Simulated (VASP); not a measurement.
Wanted: the native input for a VASP 6.6.1 run.

* Task: relaxation of shape and atoms at fixed volume
* Functional: PBE
* Potentials or basis: VASP PAW PBE potentials, release 64 (Cu)
* Cutoff: 600 eV
* k mesh: 17 × 17 × 16
* Occupations: fermi-dirac, width 0.05 eV
* Spin: no spin polarisation
* Dipole correction: no
* Further INCAR settings: ALGO = Normal; EDIFF = 1e-07; IBRION = 2; EDIFFG = -0.005; NSW = 50; ISIF = 4

The structure of Cu lies in POSCAR:

```
Cu
1.0
    2.0021658942      0.0000000000      0.0000000000
   -1.0010829471      1.7339265270      0.0000000000
    0.0000000000      0.0000000000      1.9488610404
Cu
1
Direct
    0.0000000000      0.0000000000      0.0000000000
```

This isn't the form of Cu at room conditions, which is fcc.

These files were run (other wordings do the same):

INCAR

```
PREC     = Accurate       # precision mode
ENCUT    = 600            # plane-wave cutoff, eV
EDIFF    = 1E-7           # SCF threshold, eV
ISMEAR   = -1             # smearing method
SIGMA    = 0.05           # smearing width, eV
LREAL    = False          # projectors in reciprocal space
LASPH    = True           # aspherical terms in the spheres
NELM     = 120            # most SCF steps
ALGO     = Normal         # electronic algorithm
ISIF     = 4              # what is computed and relaxed
LWAVE    = False          # write WAVECAR
LCHARG   = False          # write CHGCAR
GGA      = PE             # functional
IBRION   = 2              # ionic algorithm
NSW      = 50             # ionic steps
EDIFFG   = -0.005         # ionic threshold
GGA_COMPAT= False        
NELMIN   = 4
```

KPOINTS

```
Automatic mesh
0
Gamma
  17 17 16
```

Potentials or basis: VASP PAW PBE potentials, release 64 (Cu).

The run is started by

```sh
$ cat potpaw_PBE.64/Cu/POTCAR > POTCAR
$ mpirun -np 1 vasp_std > vasp.out
```

It gave:

```json
{
  "Energy gained by relaxing": "15.0 meV/atom",
  "Ionic steps": "4",
  "Pressure after relaxing": "388.0 GPa",
  "Band gap on the k mesh": "zero (an odd number of electrons rules out a gap without spin polarisation)"
}
```

Run time: 31 s on 1 thread of Intel Xeon 8481C (shared host), peak memory 0.14 GiB.
